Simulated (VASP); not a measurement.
The system is ZnGa3.

```
Zn Ga
1.0
     4.07086    0.00000    0.00000
     0.00000    4.07086    0.00000
     0.00000    0.00000    4.07086
Zn Ga
1 3
Direct
  0.00000 0.00000 0.00000
  0.00000 0.50000 0.50000
  0.50000 0.00000 0.50000
  0.50000 0.50000 0.00000
```

Base run:

* Program: VASP 6.6.1
* Functional: LDA
* Potentials or basis: VASP PAW LDA potentials, release 64 (Zn, Ga_d)
* Cutoff: 500 eV
* k mesh: 6 × 6 × 6
* Occupations: fermi-dirac, width 0.1 eV
* Spin: no spin polarisation

Its results: band gap on the k mesh zero (an odd number of electrons rules out a gap without spin polarisation); pressure -2.1 GPa.

The run is repeated on the same cell with these changes: k mesh from 6 × 6 × 6 to 3 × 3 × 3. What comes out?

Band gap on the k mesh zero (an odd number of electrons rules out a gap without spin polarisation); pressure -1.4 GPa.

Caveats: some runs use coarse meshes.

Cost: of two timed runs behind this (LDA single point; inputs of 4 atoms), the shorter needed 10 s of wall time and the longer 48 s, on one MPI rank of Intel Xeon 8481C. Launch command: `mpirun -np 1 vasp_std > vasp.out`. The hosts were shared, so the times are rough.
